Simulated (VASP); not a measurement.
A run of VASP 6.6.1 is set up as follows.

Contents of POSCAR:

```
SiO2
1.0
    4.9249681577      0.0000000000      0.0000000000
   -2.4624840789      4.2651475374      0.0000000000
    0.0000000000      0.0000000000      5.4174694578
Si O
3 6
Direct
    0.4693467179      0.0000000000      0.3333333333
    0.0000000000      0.4693467179      0.6666666667
    0.5306532821      0.5306532821      0.0000000000
    0.4133944937      0.2683999181      0.2149332859
    0.7316000819      0.1449945756      0.5482666192
    0.8550054244      0.5866055063      0.8815999525
    0.2683999181      0.4133944937      0.7850667141
    0.1449945756      0.7316000819      0.4517333808
    0.5866055063      0.8550054244      0.1184000475
```

File INCAR.step1:

```
  PREC = Accurate
  ENCUT = 520
  ISMEAR = 0
  SIGMA = 0.02
  LREAL = False
  LASPH = True
  NELM = 100
  NBANDS = 34
  GGA = PE
  ALGO = Normal
  EDIFF = 1E-4
  LWAVE = True
  LCHARG = False
```

File INCAR.step2:

```
  PREC = Accurate
  ENCUT = 520
  EDIFF = 1E-7
  ISMEAR = 0
  SIGMA = 0.02
  LREAL = False
  LASPH = True
  NELM = 100
  ALGO = Normal
  ISIF = 2
  LWAVE = False
  LCHARG = True
  METAGGA = R2SCAN
  LMIXTAU = True
  LELF = True
  LVHAR = True
  NBANDS = 34
  ISTART = 1
```

The input KPOINTS:

```
regular mesh
0
Gamma
  6 6 4
```

Potentials or basis: VASP PAW PBE potentials, release 64 (Si, O).

The run is started by

```console
$ cat potpaw_PBE.64/Si/POTCAR potpaw_PBE.64/O/POTCAR > POTCAR
$ cp INCAR.step1 INCAR
$ mpirun -np 1 vasp_std > vasp.out
$ cp INCAR.step2 INCAR
$ mpirun -np 1 vasp_std > vasp.out
```

Question: What does it give for the largest force?

Answer: 0.019 eV/Å.

Question: Estimate the pressure.

Answer: 0.2 GPa.

Question: What does it give for the band gap on the k mesh?

Answer: 6.59 eV (least direct gap 6.90 eV).

Stress tensor (GPa, compression positive):
```
0.17 0.00 0.00
0.00 0.17 0.00
0.00 0.00 0.26
```

Caveat: the PAW data sets were made with another functional, which shifts forces and pressure a little. A k mesh can miss the band edges.

The r2SCAN single point behind this (9 atoms in its input) took 7.1 min of wall time on one MPI rank of Intel Xeon Platinum 8375C (Ice Lake). The host was shared with other jobs.
